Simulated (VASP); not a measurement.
Input of a VASP 6.6.1 run:

File INCAR:

```
SYSTEM = Ba2Tl5V3O12
PREC     = Accurate       ! precision mode
ENCUT    = 520            ! plane-wave cutoff, eV
EDIFF    = 1E-6           ! SCF threshold, eV
ISMEAR   = -1             ! smearing method
SIGMA    = 0.05           ! smearing width, eV
LREAL    = Auto         
LASPH    = .True.         ! aspherical terms in the spheres
NELM     = 150            ! most SCF steps
ALGO     = Normal         ! electronic algorithm
ISIF     = 2              ! what is computed and relaxed
LWAVE    = .False.        ! write WAVECAR
LCHARG   = .True.         ! write CHGCAR
ISPIN    = 2              ! spin polarisation
MAGMOM   = 0 0 2 2 2 0 0 0 0 0 0 0 0 0 0 0 0 0 0 0 0 0 ! initial moments
LORBIT   = 11             ! projections on sites
LMAXMIX  = 4              ! l up to which the mixer works
GGA      = PE             ! functional
LVHAR    = .True.       
NBANDS   = 119            ! bands
KPAR     = 4
```

File KPOINTS:

```
Automatic mesh
0
Gamma
  3 3 3
  0 0 0
```

POSCAR

```
Ba2Tl5V3O12
1.0
    8.0994821094      0.0000000000      0.0000000000
   -4.0497460211      7.0143642095      0.0000000000
    0.0000000000      0.0000000000      6.8748270567
Ba V Tl O
2 3 5 12
Direct
    0.0000000000      0.0000000000      0.2355200000
    0.0000000000      0.0000000000      0.7644800000
    0.5000000000      0.0000000000      0.0000000000
    0.0000000000      0.5000000000      0.0000000000
    0.5000000000      0.5000000000      0.0000000000
    0.5000000000      0.0000000000      0.5000000000
    0.0000000000      0.5000000000      0.5000000000
    0.5000000000      0.5000000000      0.5000000000
    0.3333300000      0.6666700000      0.2248900000
    0.6666700000      0.3333300000      0.7751100000
    0.3389000000      0.3433400000      0.8144400000
    0.6566600000      0.9955600000      0.8144400000
    0.0044400000      0.6611000000      0.8144400000
    0.3433400000      0.3389000000      0.1855600000
    0.9955600000      0.6566600000      0.1855600000
    0.6611000000      0.0044400000      0.1855600000
    0.6611000000      0.6566600000      0.1855600000
    0.3433400000      0.0044400000      0.1855600000
    0.9955600000      0.3389000000      0.1855600000
    0.6566600000      0.6611000000      0.8144400000
    0.0044400000      0.3433400000      0.8144400000
    0.3389000000      0.9955600000      0.8144400000
```

Potentials or basis: VASP PAW PBE potentials, release 64 (Ba_sv, V_sv, Tl_d, O).

Run with:

```sh
$ cat potpaw_PBE.64/Ba_sv/POTCAR potpaw_PBE.64/V_sv/POTCAR potpaw_PBE.64/Tl_d/POTCAR potpaw_PBE.64/O/POTCAR > POTCAR
$ mpirun -np 4 vasp_std > vasp.out
```

Q: What does it give for the largest force?

A: 0.347 eV/Å.

Q: Predict the net moment.

A: 0.00 μB per cell.

Q: What does it give for the pressure?

A: 2.6 GPa.

Q: What does it give for the band gap on the k mesh?

A: Zero (filled and empty bands overlap).

Forces in eV/Å, atoms in the order of the input:
```
Ba   0.000  0.000  0.196
Ba   0.000  0.000 -0.196
V    0.000  0.000  0.000
V    0.000  0.000  0.000
V    0.000  0.000  0.000
Tl   0.000  0.000  0.000
Tl   0.000  0.000  0.000
Tl   0.000  0.000  0.000
Tl   0.000  0.000  0.040
Tl   0.000  0.000 -0.040
O   -0.162 -0.189 -0.242
O    0.245 -0.046 -0.242
O   -0.083  0.235 -0.242
O   -0.083 -0.235  0.242
O   -0.162  0.189  0.242
O    0.245  0.046  0.242
O    0.162  0.189  0.242
O   -0.245  0.046  0.242
O    0.083 -0.235  0.242
O    0.083  0.235 -0.242
O    0.162 -0.189 -0.242
O   -0.245 -0.046 -0.242
```

Caveat: the moments typed at the start vanished in this run; spin-orbit coupling is left out, which moves the levels of the heavy elements; semilocal functionals often make such compounds metallic where correlation or magnetic order opens a gap, which also shifts bond lengths. With open d or f shells a metallic result of PBE can be an artefact of self-interaction; +U or a hybrid may open a gap.

The PBE single point behind this (22 atoms in its input) took 9.5 min (wall time) on 4 MPI ranks of Intel Xeon Platinum 8375C (Ice Lake). The host was shared, so the time is rough.
